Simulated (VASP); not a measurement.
# Ca2Si3N3 (R32) in VASP: a series of runs

Ca2Si3N3 is run at these levels: PBE; tasks: relaxation of cell and atoms, relaxation of shape and atoms at fixed volume.

All numbers are computed with VASP 6.6.1; they aren't measurements. Logs are shortened: lines on timing, memory, paths and dates and some standing lists are left out, and cuts for length are marked.

### Step 1. The cell of the first run

It takes space group R32 (No. 155, trigonal). Conventional cell: a = 7.013 Å, b = 7.013 Å, c = 8.451 Å, α = 90.00°, β = 90.00°, γ = 120.00°. Ca (site symmetry 3) has 6 N at 2.64 to 2.76 Å and 6 Si at 2.96 to 3.02 Å and 1 Ca at 3.05 Å within 3.5 Å. Si (site symmetry 2) has 2 N at 1.78 Å and 2 Si at 2.35 Å within 2.4 Å. Within 2.4 Å of N (site symmetry 2) lie 2 Si at 1.78 Å.

The cell was generated, and may not be a known phase.

### Step 2. Relaxation of cell and atoms, PBE

Input file INCAR:

```
SYSTEM = Ca2Si3N3
ALGO     = Fast           ! electronic algorithm
EDIFF    = 1E-7           ! SCF threshold, eV
EDIFFG   = -0.01          ! ionic threshold
ENCUT    = 600            ! plane-wave cutoff, eV
GGA      = PE             ! functional
IBRION   = 2              ! ionic algorithm
ISIF     = 3              ! what is computed and relaxed
ISMEAR   = 0              ! smearing method
LASPH    = .True.         ! aspherical terms in the spheres
LCHARG   = .False.        ! write CHGCAR
LREAL    = .False.        ! projectors in reciprocal space
LWAVE    = .False.        ! write WAVECAR
NELM     = 80             ! most SCF steps
NSW      = 100            ! ionic steps
PREC     = Accurate       ! precision mode
SIGMA    = 0.1            ! smearing width, eV
```

Input file KPOINTS:

```
k-points
0
Gamma
  6 6 6
  0 0 0
```

Input file POSCAR:

```
Ca2Si3N3
1.0
    3.5064143122      2.0244292470      2.8168939125
   -3.5064143122      2.0244292470      2.8168939125
    0.0000000000     -4.0488584941      2.8168939125
Ca Si N
2 3 3
Direct
    0.8193706297      0.8193706297      0.8193706297
    0.1806293703      0.1806293703      0.1806293703
    0.3067150523      0.5000000000      0.6932849477
    0.6932849477      0.3067150523      0.5000000000
    0.5000000000      0.6932849477      0.3067150523
    0.6928489135      0.0000000000      0.3071510865
    0.3071510865      0.6928489135      0.0000000000
    0.0000000000      0.3071510865      0.6928489135
```

Potentials or basis: VASP PAW PBE potentials, release 64 (Ca_sv, Si, N).

On the command line:

```
$ cat potpaw_PBE.64/Ca_sv/POTCAR potpaw_PBE.64/Si/POTCAR potpaw_PBE.64/N/POTCAR > POTCAR
$ mpirun -np 1 vasp_std > vasp.out
```

OUTCAR:

```text
SYSTEM = Ca2Si3N3
   EDIFF = 1E-7
   EDIFFG = -0.01
   ENCUT = 600
   GGA = PE
   IBRION = 2
   ISIF = 3
   ISMEAR = 0
   LASPH = .True.
   LREAL = .False.
   NELM = 80
   NSW = 100
   PREC = Accurate

 ion  position               nearest neighbor table
   1  0.819  0.819  0.819-   5 2.96   4 2.96   3 2.96   3 3.02   4 3.02   5 3.02   2 3.05
   2  0.181  0.181  0.181-   3 2.96   4 2.96   5 2.96   5 3.02   4 3.02   3 3.02   1 3.05
   3  0.307  0.500  0.693-   8 1.78   7 1.78   5 2.35   4 2.35   2 2.96   1 2.96   1 3.02   2 3.02

   4  0.693  0.307  0.500-   6 1.78   8 1.78   3 2.35   5 2.35   1 2.96   2 2.96   1 3.02   2 3.02

   5  0.500  0.693  0.307-   6 1.78   7 1.78   3 2.35   4 2.35   1 2.96   2 2.96   2 3.02   1 3.02

   6  0.693  0.000  0.307-   5 1.78   4 1.78
   7  0.307  0.693  0.000-   3 1.78   5 1.78
   8  0.000  0.307  0.693-   3 1.78   4 1.78

  LATTYP: Found a trigonal (rhomboedric) cell.
 ALAT       =     4.9323570855
 COS(alpha) =    -0.0107585771

  Lattice vectors:

 A1 = (   3.5064143122,   2.0244292470,   2.8168939125)
 A2 = (  -3.5064143122,   2.0244292470,   2.8168939125)
 A3 = (   0.0000000000,  -4.0488584941,   2.8168939125)

Analysis of symmetry for initial positions (statically):
=====================================================================
 Subroutine PRICEL returns:
 Original cell was already a primitive cell.

 Routine SETGRP: Setting up the symmetry group for a
 trigonal (rhombohedral) supercell.

 Subroutine GETGRP returns: Found  6 space group operations
 (whereof  6 operations were pure point group operations)
 out of a pool of 12 trial point group operations.

The static configuration has the point symmetry D_3 .

Analysis of symmetry for dynamics (positions and initial velocities):
=====================================================================
 Subroutine PRICEL returns:
 Original cell was already a primitive cell.

 Routine SETGRP: Setting up the symmetry group for a
 trigonal (rhombohedral) supercell.

 Subroutine GETGRP returns: Found  6 space group operations
 (whereof  6 operations were pure point group operations)
 out of a pool of 12 trial point group operations.

The dynamic configuration has the point symmetry D_3 .

 Subroutine INISYM returns: Found  6 space group operations
 (whereof  6 operations are pure point group operations),
 and found     1 'primitive' translations

----------------------------------------------------------------------------------------

                                     Primitive cell

  volume of cell :     119.9741

  direct lattice vectors                    reciprocal lattice vectors
     3.506414312  2.024429247  2.816893912     0.142595813  0.082327731  0.118333648
    -3.506414312  2.024429247  2.816893912    -0.142595813  0.082327731  0.118333648
     0.000000000 -4.048858494  2.816893912     0.000000000 -0.164655462  0.118333648

  length of vectors
     4.932357086  4.932357086  4.932357086     0.202766549  0.202766549  0.202766549

  position of ions in fractional coordinates (direct lattice)
     0.819370630  0.819370630  0.819370630
     0.180629370  0.180629370  0.180629370
     0.306715052  0.500000000  0.693284948
     0.693284948  0.306715052  0.500000000
     0.500000000  0.693284948  0.306715052
     0.692848914  1.000000000  0.307151086
     0.307151086  0.692848914  0.000000000
     1.000000000  0.307151086  0.692848914

  ion indices of the primitive-cell ions
   primitive index   ion index
                 1           1
                 2           2
                 3           3
                 4           4
                 5           5
                 6           6
                 7           7
                 8           8

----------------------------------------------------------------------------------------

 KPOINTS: k-points

Automatic generation of k-mesh.
 Grid dimensions read from file:
 generate k-points for:    6    6    6

 Generating k-lattice:

  Cartesian coordinates                     Fractional coordinates (reciprocal lattice)
     0.023765969  0.013721289  0.019722275     0.166666667 -0.000000000 -0.000000000
    -0.023765969  0.013721289  0.019722275    -0.000000000  0.166666667 -0.000000000
     0.000000000 -0.027442577  0.019722275     0.000000000  0.000000000  0.166666667

  Length of vectors
     0.033794425  0.033794425  0.033794425

  Shift w.r.t. Gamma in fractional coordinates (k-lattice)
     0.000000000  0.000000000  0.000000000

 Subroutine IBZKPT returns following result:
 ===========================================

 Found     32 irreducible k-points:

 Following reciprocal coordinates:
            Coordinates               Weight
  0.000000  0.000000  0.000000      1.000000
  0.166667 -0.000000 -0.000000      6.000000
  0.333333 -0.000000 -0.000000      6.000000
  0.500000  0.000000 -0.000000      3.000000
  0.166667  0.166667 -0.000000      6.000000
  0.333333  0.166667 -0.000000     12.000000
[... 16 lines left out ...]
  0.500000  0.500000  0.166667      6.000000
 -0.333333  0.500000  0.166667     12.000000
 [... further k-points ...]
   k-points           NKPTS =     32   k-points in BZ     NKDIM =     32   number of bands    NBANDS=     28
   number of dos      NEDOS =    301   number of ions     NIONS =      8
   total plane-waves  NPLWV =  64000
   dimension x,y,z NGX =    40 NGY =   40 NGZ =   40
   dimension x,y,z NGXF=    80 NGYF=   80 NGZF=   80
   ions per type =               2   3   3
   NGX,Y,Z   is equivalent  to a cutoff of  13.48, 13.48, 13.48 a.u.
   NGXF,Y,Z  is equivalent  to a cutoff of  26.96, 26.96, 26.96 a.u.
 SYSTEM =  Ca2Si3N3
   PREC   = accura    normal or accurate (medium, high low for compatibility)
   ISTART =      0    job   : 0-new  1-cont  2-samecut
   ICHARG =      2    charge: 1-file 2-atom 10-const
   ISPIN  =      1    spin polarized calculation?
   LNONCOLLINEAR =      F non collinear calculations
   LSORBIT =      F    spin-orbit coupling
   LASPH  =      T    aspherical Exc in radial PAW
   ENCUT  =  600.0 eV  44.10 Ry    6.64 a.u.   9.85  9.85  9.85*2*pi/ulx,y,z
   NELM   =     80;   NELMIN=  2; NELMDL= -5     # of ELM steps
   EDIFF  = 0.1E-06   stopping-criterion for ELM
   LREAL  =      F    real-space projection
   EDIFFG = -.1E-01   stopping-criterion for IOM
   NSW    =    100    number of steps for IOM
   IBRION =      2    ionic relax: 0-MD 1-quasi-New 2-CG
   NFREE  =      1    steps in history (QN), initial steepest desc. (CG)
   ISIF   =      3    stress and relaxation
   ISYM   =      2    0-nonsym 1-usesym 2-fastsym
   POTIM  = 0.5000    time-step for ionic-motion
   TEBEG  =    0.0;   TEEND  =   0.0 temperature during run
   PSTRESS=    0.0 pullay stress
   NELECT =      47.0000    total number of electrons
   NUPDOWN=      -1.0000    fix difference up-down
   EMIN   =  10.00;   EMAX   =-10.00  energy-range for DOS
   EFERMI =   0.00;   METHOD = LEGACY
   ISMEAR =     0;   SIGMA  =   0.10  broadening in eV -4-tet -1-fermi 0-gaus
   EFERMI_NEDOS =   21; number of points for ismear=-14 and -15
   IALGO  =     68    algorithm
   IMIX   =      4    mixing-type and parameters
     AMIX     =   0.40;   BMIX     =  1.00
     AMIX_MAG =   1.60;   BMIX_MAG =  1.00
  volume/ion in A,a.u.               =      15.00       101.20
  Fermi-wavevector in a.u.,A,eV,Ry     =   1.197875  2.263656 19.523069  1.434905
  Thomas-Fermi vector in A             =   2.333779
   LORBIT       =      0    0 simple, 1 ext, 2 COOP (PROOUT), +10 PAW based schemes
   GGA     = PE    functional components
   LHFCALC =     F    Hartree Fock is set to
   AEXX    =    0.0000 exact exchange contribution
   IVDW    =     0    specifies the selected vdW correction
   LEPSILON=     F    determine dielectric tensor
   LRPA    =     F    only Hartree local field effects (RPA)
 conjugate gradient relaxation of ions
 non-spin polarized calculation
 RMM-DIIS sequential band-by-band and
 Gauss-broadening in eV      SIGMA  =   0.10
  energy-cutoff  :      600.00
  volume of cell :      119.97
 maximum number of plane-waves:      4022
   NGX = 19   NGY = 19   NGZ = 19

--------------------------------------- Ionic step        1  -------------------------------------------

 number of electron      46.9999997 magnetization

 Free energy of the ion-electron system (eV)
  ---------------------------------------------------
  ext. energy  EPLUGINS =         0.00000000
  ---------------------------------------------------
  free energy    TOTEN  =       -49.69656980 eV

  energy without entropy =      -49.67975450  energy(sigma->0) =      -49.68816215

------------------------ aborting loop because EDIFF is reached ----------------------------------------

  FORCE on cell =-STRESS in cart. coord.  units (eV):
  Direction    XX          YY          ZZ          XY          YZ          ZX
  --------------------------------------------------------------------------------------
  -------------------------------------------------------------------------------------
  Total        0.1307536      0.1307536     -0.1632413      0.0000000      0.0000000      0.0000000
  in kB        1.7461297      1.7461297     -2.1799828      0.0000000      0.0000000      0.0000000
  external PRESSURE =       0.4374255 kB  Pullay stress =       0.0000000 kB
[... 195 lines left out ...]
  energy  without entropy=      -49.6801987201  energy(sigma->0) =      -49.68865159

--------------------------------------- Ionic step        6  -------------------------------------------

 number of electron      46.9999998 magnetization

 Free energy of the ion-electron system (eV)
  ---------------------------------------------------
  ext. energy  EPLUGINS =         0.00000000
  ---------------------------------------------------
  free energy    TOTEN  =       -49.69716507 eV

  energy without entropy =      -49.68022690  energy(sigma->0) =      -49.68869598

 E-fermi :   6.5879     XC(G=0): -10.0919

 val. band max:        6.5656664598   @ k =  -0.3333   0.5000   0.3333
 cond. band min:       6.5949145943   @ k =   0.0000   0.0000   0.0000
 fundamental gap:      0.0292481345
 Fermi energy:         6.5879059427

 k-point     1 :       0.0000    0.0000    0.0000
  band No.  band energies     occupation
      1     -34.9632      2.00000
      2     -34.9094      2.00000
      3     -16.1834      2.00000
      4     -16.0399      2.00000
      5     -16.0399      2.00000
      6     -16.0165      2.00000
[... 733 lines left out ...]
     27       8.8236      0.00000
     28       9.0455      0.00000

 [... further k-points ...]

------------------------ aborting loop because EDIFF is reached ----------------------------------------

  FORCE on cell =-STRESS in cart. coord.  units (eV):
  Direction    XX          YY          ZZ          XY          YZ          ZX
  --------------------------------------------------------------------------------------
  -------------------------------------------------------------------------------------
  Total       -0.0116205     -0.0116205      0.0086685      0.0000000     -0.0000000      0.0000000
  in kB       -0.1549187     -0.1549187      0.1155639      0.0000000     -0.0000000      0.0000000
  external PRESSURE =      -0.0647578 kB  Pullay stress =       0.0000000 kB
[... 23 lines left out ...]
  FREE ENERGIE OF THE ION-ELECTRON SYSTEM (eV)
  ---------------------------------------------------
  free  energy   TOTEN  =       -49.6971650675 eV

  energy  without entropy=      -49.6802268986  energy(sigma->0) =      -49.68869598

 reached required accuracy - stopping structural energy minimisation
```

Run time: 12 min. Hardware: 1 thread of Oxide Virtual Turin-like, shared host; peak memory 0.3 GiB.

What came out:

```
Free energy                           : -49.6972 eV
Relaxed volume                        : 15.02 Å³/atom
Relaxed cell                          : a = 4.935 Å, b = 4.935 Å, c = 4.935 Å, α = 90.68°, β = 90.68°, γ = 90.68°
Space group after relaxing (to 0.1 Å) : R32 (No. 155)
Energy gained by relaxing             : 0.1 meV/atom
Ionic steps                           : 6
Pressure after relaxing               : 0.0 GPa
Largest force after relaxing          : 0.008 eV/Å
Band gap on the k mesh                : zero (an odd number of electrons rules out a gap without spin polarisation)
```

Forces in eV/Å, atoms in the order of the input:
```
Ca   0.000  0.000 -0.004
Ca   0.000  0.000  0.004
Si  -0.001 -0.003  0.000
Si   0.003  0.000  0.000
Si  -0.001  0.003  0.000
N   -0.004 -0.007  0.000
N    0.008  0.000  0.000
N   -0.004  0.007  0.000
```

Step by step:
| step | energy change (eV) | largest force (eV/Å) | pressure (GPa) | volume (Å³) |
| --- | --- | --- | --- | --- |
| 1 | 0.0000 | 0.0415 | 0.04 | 119.97 |
| 2 | -0.0004 | 0.0328 | 0.09 | 120.05 |
| 3 | -0.0004 | 0.0347 | 0.09 | 120.05 |
| 4 | -0.0005 | 0.0176 | -0.07 | 120.24 |
| 5 | -0.0005 | 0.0172 | -0.05 | 120.22 |
| 6 | -0.0006 | 0.0083 | -0.01 | 120.18 |

Final structure:
```xyz
8
Lattice="3.5105 2.0268 2.8152 -3.5105 2.0268 2.8152 0.0000 -4.0536 2.8152" Properties=species:S:1:pos:R:3 pbc="T T T"
Ca    0.0000    0.0000    6.9244
Ca    0.0000    0.0000    1.5211
Si   -0.6781   -1.1745    4.2227
Si    1.3562    0.0000    4.2227
Si   -0.6781    1.1745    4.2227
N     2.4302    0.1556    2.8152
N    -1.3499    2.0268    2.8152
N    -1.0803   -2.1824    2.8152
```

Levels at points of the mesh, in eV from the Fermi level:
| k point | band 20 | band 21 | band 22 | band 23 | band 24 | band 25 | band 26 | band 27 | band 28 |
| --- | --- | --- | --- | --- | --- | --- | --- | --- | --- |
| (0.00, 0.00, 0.00) | -3.88 | -2.49 | -2.49 | -2.45 | 0.01 | 0.27 | 2.29 | 2.53 | 2.53 |
| (0.50, 0.00, 0.00) | -3.79 | -3.39 | -2.44 | -1.66 | -0.33 | 0.86 | 2.17 | 2.42 | 2.77 |
| (0.50, 0.50, 0.00) | -3.80 | -2.88 | -1.71 | -1.41 | -0.03 | 0.90 | 1.85 | 1.98 | 2.47 |
| (0.50, 0.50, 0.50) | -3.29 | -3.29 | -1.04 | -1.04 | -0.52 | 1.38 | 1.38 | 2.17 | 2.32 |

Caveat: an odd number of electrons without spin polarisation forces a metal; a magnetic or distorted state may lie lower.

(Part 1 of 2 ends here.)

The gap in the log of VASP goes by the Fermi energy; the results here count the filled bands.